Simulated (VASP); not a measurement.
A run of VASP 6.6.1 is set up as follows.

File INCAR:

```
  PREC = Accurate
  ENCUT = 520
  EDIFF = 1E-7
  ISMEAR = 0
  SIGMA = 0.1
  LREAL = F
  LASPH = T
  NELM = 150
  ALGO = Normal
  ISIF = 2
  LWAVE = F
  LCHARG = F
  ISPIN = 2
  MAGMOM = 1 0 0 0 0 0
  LORBIT = 11
  LMAXMIX = 4
  GGA = PE
  NBANDS = 30
```

File KPOINTS:

```
regular mesh
0
Gamma
  6 6 2
```

POSCAR

```
ZrAl2N3
1.0
    3.2551487178      0.0000000000      0.0000000000
   -1.6275743589      2.8190414827      0.0000000000
    0.0000000000      0.0000000000      8.0692830311
Zr Al N
1 2 3
Direct
    0.3333333333      0.6666666667      0.6725487166
    0.0000000000      0.0000000000      0.0095256678
    0.6666666667      0.3333333333      0.3182837256
    0.3333333333      0.6666666667      0.9433976497
    0.6666666667      0.3333333333      0.5574394296
    0.0000000000      0.0000000000      0.2488048107
```

Potentials or basis: VASP PAW PBE potentials, release 64 (Zr_sv, Al, N).

The run is started by

```sh
$ cat potpaw_PBE.64/Zr_sv/POTCAR potpaw_PBE.64/Al/POTCAR potpaw_PBE.64/N/POTCAR > POTCAR
$ mpirun -np 1 vasp_std > vasp.out
```

Question: What does it give for the pressure?

Answer: -0.4 GPa.

Question: Estimate the largest force.

Answer: 0.304 eV/Å.

Question: Predict the site moments.

Answer: Zr +0.25; Al +0.00; N +0.02, +0.01 (each value once) μB.

Stress tensor (GPa, compression positive):
```
-0.58  0.00  0.00
 0.00 -0.58  0.00
 0.00  0.00  0.09
```

Caveat: the k points lie up to 0.39 Å⁻¹ apart; a moment this small can come from the mesh or the smearing.

The PBE single point behind this (6 atoms in its input) needed 84 s on one MPI rank of Intel Xeon 8259CL. The host was shared, so the time is rough.
